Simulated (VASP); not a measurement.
# Al (Fm-3m) in VASP: single point with LDA

Aim: the single point of Al with LDA.

Everything below comes from runs of VASP 6.6.1. Logs are shortened: lines on timing, memory, paths and dates and some standing lists are left out, and cuts for length are marked.

## Step 1: The cell of the first run

It takes space group Fm-3m (No. 225, cubic). Conventional cell: a = 3.984 Å, b = 3.984 Å, c = 3.984 Å, α = 90.00°, β = 90.00°, γ = 90.00°. Within 3.7 Å of Al (site symmetry m-3m) lie 12 Al at 2.82 Å.

## Step 2: Single point, LDA

The input, INCAR:

```
ALGO     = Normal         # electronic algorithm
EDIFF    = 1E-6           # SCF threshold, eV
ENCUT    = 500            # plane-wave cutoff, eV
GGA_COMPAT= F            
ISIF     = 2              # what is computed and relaxed
ISMEAR   = 0              # smearing method
LASPH    = T              # aspherical terms in the spheres
LCHARG   = F              # write CHGCAR
LREAL    = F              # projectors in reciprocal space
LWAVE    = F              # write WAVECAR
NBANDS   = 8              # bands
NELM     = 120            # most SCF steps
PREC     = Accurate       # precision mode
SIGMA    = 0.1            # smearing width, eV
```

The input, KPOINTS:

```
k-points
0
Gamma
  18 18 18
```

The input, POSCAR:

```
Al
1.0
    0.0000000000      1.9917993750      1.9917993750
    1.9917993750      0.0000000000      1.9917993750
    1.9917993750      1.9917993750      0.0000000000
Al
1
Direct
    0.0000000000      0.0000000000      0.0000000000
```

Potentials or basis: VASP PAW LDA potentials, release 64 (Al).

Run with:

```sh
> cat potpaw_LDA.64/Al/POTCAR > POTCAR
> mpirun -np 1 vasp_std > vasp.out
```

OUTCAR:

```text
EDIFF = 1E-6
   ENCUT = 500
   ISIF = 2
   ISMEAR = 0
   LASPH = T
   LREAL = F
   NELM = 120
   PREC = Accurate

 ion  position               nearest neighbor table
   1  0.000  0.000  0.000-

  LATTYP: Found a face centered cubic cell.
 ALAT       =     3.9835987500

  Lattice vectors:

 A1 = (   0.0000000000,   1.9917993750,   1.9917993750)
 A2 = (   1.9917993750,   0.0000000000,   1.9917993750)
 A3 = (   1.9917993750,   1.9917993750,   0.0000000000)

Analysis of symmetry for initial positions (statically):
=====================================================================
 Subroutine PRICEL returns:
 Original cell was already a primitive cell.

 Routine SETGRP: Setting up the symmetry group for a
 face centered cubic supercell.

 Subroutine GETGRP returns: Found 48 space group operations
 (whereof 48 operations were pure point group operations)
 out of a pool of 48 trial point group operations.

The static configuration has the point symmetry O_h .

Analysis of symmetry for dynamics (positions and initial velocities):
=====================================================================
 Subroutine PRICEL returns:
 Original cell was already a primitive cell.

 Routine SETGRP: Setting up the symmetry group for a
 face centered cubic supercell.

 Subroutine GETGRP returns: Found 48 space group operations
 (whereof 48 operations were pure point group operations)
 out of a pool of 48 trial point group operations.

The dynamic configuration has the point symmetry O_h .

 Subroutine INISYM returns: Found 48 space group operations
 (whereof 48 operations are pure point group operations),
 and found     1 'primitive' translations

----------------------------------------------------------------------------------------

                                     Primitive cell

  volume of cell :      15.8040

  direct lattice vectors                    reciprocal lattice vectors
     0.000000000  1.991799375  1.991799375    -0.251029299  0.251029299  0.251029299
     1.991799375  0.000000000  1.991799375     0.251029299 -0.251029299  0.251029299
     1.991799375  1.991799375  0.000000000     0.251029299  0.251029299 -0.251029299

  length of vectors
[... 79 lines left out ...]
   NELM   =    120;   NELMIN=  2; NELMDL= -5     # of ELM steps
   EDIFF  = 0.1E-05   stopping-criterion for ELM
   LREAL  =      F    real-space projection
   EDIFFG = 0.1E-04   stopping-criterion for IOM
   NSW    =      0    number of steps for IOM
   IBRION =     -1    ionic relax: 0-MD 1-quasi-New 2-CG
   NFREE  =      0    steps in history (QN), initial steepest desc. (CG)
   ISIF   =      2    stress and relaxation
   ISYM   =      2    0-nonsym 1-usesym 2-fastsym
   POTIM  = 0.5000    time-step for ionic-motion
   TEBEG  =    0.0;   TEEND  =   0.0 temperature during run
   PSTRESS=    0.0 pullay stress
   NELECT =       3.0000    total number of electrons
   NUPDOWN=      -1.0000    fix difference up-down
   EMIN   =  10.00;   EMAX   =-10.00  energy-range for DOS
   EFERMI =   0.00;   METHOD = LEGACY
   ISMEAR =     0;   SIGMA  =   0.10  broadening in eV -4-tet -1-fermi 0-gaus
   EFERMI_NEDOS =   21; number of points for ismear=-14 and -15
   IALGO  =     38    algorithm
   IMIX   =      4    mixing-type and parameters
     AMIX     =   0.40;   BMIX     =  1.00
     AMIX_MAG =   1.60;   BMIX_MAG =  1.00
  volume/ion in A,a.u.               =      15.80       106.65
  Fermi-wavevector in a.u.,A,eV,Ry     =   0.940863  1.777973 12.044189  0.885223
  Thomas-Fermi vector in A             =   2.068317
   LORBIT       =      0    0 simple, 1 ext, 2 COOP (PROOUT), +10 PAW based schemes
   GGA     = CA    functional components
   LHFCALC =     F    Hartree Fock is set to
   AEXX    =    0.0000 exact exchange contribution
   IVDW    =     0    specifies the selected vdW correction
   LEPSILON=     F    determine dielectric tensor
   LRPA    =     F    only Hartree local field effects (RPA)
 non-spin polarized calculation
 Gauss-broadening in eV      SIGMA  =   0.10
  energy-cutoff  :      500.00
  volume of cell :       15.80
 maximum number of plane-waves:       412
 NGX is ok and might be reduce to    24

 number of electron       3.0000000 magnetization

 Free energy of the ion-electron system (eV)
  ---------------------------------------------------
  ext. energy  EPLUGINS =         0.00000000
  ---------------------------------------------------
  free energy    TOTEN  =        -4.19015848 eV

  energy without entropy =       -4.18717049  energy(sigma->0) =       -4.18866449

 E-fermi :   8.2373     XC(G=0): -10.5040

 val. band max:        8.2191525743   @ k =  -0.2778   0.2778   0.0556
 cond. band min:       8.2442364892   @ k =  -0.4444   0.3333   0.1111
 fundamental gap:      0.0250839149
 Fermi energy:         8.2372802400

 k-point     1 :       0.0000    0.0000    0.0000
  band No.  band energies     occupation
      1      -3.1543      2.00000
      2      21.0522      0.00000
      3      21.0522      0.00000
      4      21.0522      0.00000
      5      22.7076      0.00000
      6      22.7076      0.00000
      7      22.7076      0.00000
      8      25.1746      0.00000
[... 243 lines left out ...]
 k-point    24 :      -0.2222    0.0556    0.0000
  band No.  band energies     occupation
      1      -1.4705      2.00000
      2      12.1647      0.00000
      3      17.7273      0.00000
      4      20.6211      0.00000
      5      22.3905      0.00000
      6      23.5552      0.00000
      7      23.9365      0.00000
      8      26.1651      0.00000

 [... further k-points ...]

------------------------ aborting loop because EDIFF is reached ----------------------------------------

  FORCE on cell =-STRESS in cart. coord.  units (eV):
  Direction    XX          YY          ZZ          XY          YZ          ZX
  --------------------------------------------------------------------------------------
  -------------------------------------------------------------------------------------
  Total        0.0070009      0.0070009      0.0070009      0.0000000     -0.0000000     -0.0000000
  in kB        0.7097413      0.7097413      0.7097413      0.0000000     -0.0000000     -0.0000000
  external PRESSURE =       0.7097413 kB  Pullay stress =       0.0000000 kB

 VOLUME and BASIS-vectors are now :
 -----------------------------------------------------------------------------
  energy-cutoff  :      500.00
  volume of cell :       15.80
      direct lattice vectors                 reciprocal lattice vectors
     0.000000000  1.991799375  1.991799375    -0.251029299  0.251029299  0.251029299
     1.991799375  0.000000000  1.991799375     0.251029299 -0.251029299  0.251029299
     1.991799375  1.991799375  0.000000000     0.251029299  0.251029299 -0.251029299

 POSITION                                       TOTAL-FORCE (eV/Angst)
 -----------------------------------------------------------------------------------
      0.00000      0.00000      0.00000         0.000000      0.000000      0.000000
 -----------------------------------------------------------------------------------
    total drift:                                0.000000     -0.000000     -0.000000

  FREE ENERGIE OF THE ION-ELECTRON SYSTEM (eV)
  ---------------------------------------------------
  free  energy   TOTEN  =        -4.1901584843 eV

  energy  without entropy=       -4.1871704863  energy(sigma->0) =       -4.18866449
```

stdout:

```text
POSCAR found type information on POSCAR Al
 POSCAR found :  1 types and       1 ions
 scaLAPACK will be used
 LDA part: xc-table for (Slater(with rela. corr.)+CA(PZ))
 , standard interpolation
 POSCAR, INCAR and KPOINTS ok, starting setup
 FFT: planning ... GRIDC
 FFT: planning ... GRID_SOFT
 FFT: planning ... GRID
 WAVECAR not read
 entering main loop
```

Run time: 8.7 s. Hardware: 1 thread of Intel Xeon 8481C, shared host; peak memory 0.13 GiB.

Results:

```yaml
Free_energy: -4.1902 eV
Pressure: 0.1 GPa
Band_gap_on_the_k_mesh: zero (an odd number of electrons rules out a gap without spin polarisation)
```

Levels at points of the mesh, in eV from the Fermi level:
| k point | band 1 | band 2 | band 3 | band 4 | band 5 |
| --- | --- | --- | --- | --- | --- |
| (0.00, 0.00, 0.00) | -11.39 | 12.81 | 12.81 | 12.81 | 14.47 |
| (0.50, 0.00, 0.00) | -4.71 | -4.44 | 11.64 | 11.64 | 11.71 |
| (0.50, 0.50, 0.00) | -2.99 | -1.61 | 5.31 | 5.75 | 5.75 |

The gap in the log of VASP goes by the Fermi energy; the results here count the filled bands.